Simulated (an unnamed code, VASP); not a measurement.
**NaCl in VASP and in the unnamed code**

The input INCAR:

```
PREC = Accurate
ENCUT = 500
EDIFF = 1E-6
ISMEAR = 0
SIGMA = 0.02
LREAL = False
LASPH = True
NELM = 120
ALGO = Normal
ISIF = 2
LWAVE = False
LCHARG = False
GGA = PS
NBANDS = 14
GGA_COMPAT = False
```

The input KPOINTS:

```
Automatic mesh
0
Gamma
  6 6 6
```

The input POSCAR:

```
NaCl
1.0
    0.0000000000      3.0874073786      3.0874073786
    3.0874073786      0.0000000000      3.0874073786
    3.0874073786      3.0874073786      0.0000000000
Na Cl
1 1
Direct
    0.0000000000      0.0000000000      0.0000000000
    0.5000000000      0.5000000000      0.5000000000
```

Input for the unnamed code:

```yaml
crystal:
  lattice:
    - [0.0, 3.0874073786, 3.0874073786]
    - [3.0874073786, 0.0, 3.0874073786]
    - [3.0874073786, 3.0874073786, 0.0]
  atoms:
    - { symbol: Na, position: [0.0, 0.0, 0.0] }
    - { symbol: Cl, position: [0.5, 0.5, 0.5] }
basis:
  ecutwfc: 420
kpoints:
  mp_grid: { grid: [6, 6, 6] }
hamiltonian:
  xc: pbesol
scf:
  occupations: { method: gaussian, width: 0.02 }
output:
  forces: true
  stress: true
  eigenvalues: true
```

Alike in both runs: task single point; functional PBEsol; k mesh 6 × 6 × 6; occupations gaussian, width 0.02 eV; no spin polarisation.

|  | VASP | unnamed code |
| --- | --- | --- |
| version | VASP 6.6.1 | unnamed code |
| potentials or method | VASP PAW PBE potentials, release 64 (Na_pv, Cl), cutoff 500 eV | scalar-relativistic, plane waves, PAW |
| valence electrons in the cell | 14 | 16 |

|  | VASP | unnamed code | unnamed code less VASP |
| --- | --- | --- | --- |
| gap on the k mesh at the Fermi level (eV) | 4.12 | 4.12 | +0.002 |
| least direct gap on the mesh (eV) | 4.12 | 4.12 | +0.002 |
| pressure (GPa) | -3.9 | -3.8 | +0.05 |

VASP's potentials were made for PBE, not for PBEsol. VASP's potentials hold 14 valence electrons a cell and the unnamed code's 16, so a difference there can come from the potentials and not from the codes.

Cost of the runs:

- unnamed code: 1.9 s of wall time on 1 thread (processor not recorded), started by `dft run input.yaml --threads 1 --pin off --max-ram 1331MiB --backend cpu --events-out ev --progress --plain --runs-dir out`.

Each run was timed once on a shared host, so it is rough. A time includes anything else that the run computed. The unnamed code was a development build. These times show the scale of the cost.
